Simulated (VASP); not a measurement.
Runs of VASP 6.6.1 on Mo. The structure is that of space group Im-3m (No. 229), or close to it. The cells are those of the table. 

```csv
task,cell,smearing,gap on the mesh (eV),pressure (GPa),relaxed volume (Å³/atom)
single point,"a = 2.750 Å, angles 109.5°, 1 atom",fermi-dirac 0.15 eV,none,0.5,-
single point,"a = 2.749 Å, angles 109.5°, 1 atom",gaussian 0.1 eV,none,0.5,-
relaxation of cell and atoms,"relaxed from a = 2.749 Å, angles 109.5°, 1 atom",fermi-dirac 0.15 eV,none,0.0,(a)
relaxation of cell and atoms,"relaxed from a = 2.743 Å, angles 109.5°, 1 atom",gaussian 0.1 eV,none,0.0,16.03
```

Alike in all rows: level RPBE; potentials or basis VASP PAW PBE potentials, release 64 (Mo_sv); no spin polarisation; k mesh 16 × 16 × 16; cutoff (eV) 500.

Task: Fill in the values left out.

Result: (a) 16.04.

Caveats: the PAW data sets were made with another functional, which shifts forces and pressure a little.

A k mesh can miss the band edges, and the runs leave out spin-orbit coupling on Mo.

A gap of «none» marks levels without a gap at the run's occupations.

Wall-clock times: RPBE single point (2 runs), 12 to 18 s each; RPBE cell relaxation (2 runs), 30 to 48 s each. They ran on one MPI rank of Intel Xeon (Emerald Rapids) or Intel Xeon 8481C. Launch command: `mpirun -np 1 vasp_std > vasp.out`. The times give a sense of scale, and aren't a controlled comparison. The hosts were shared, so the times are rough.
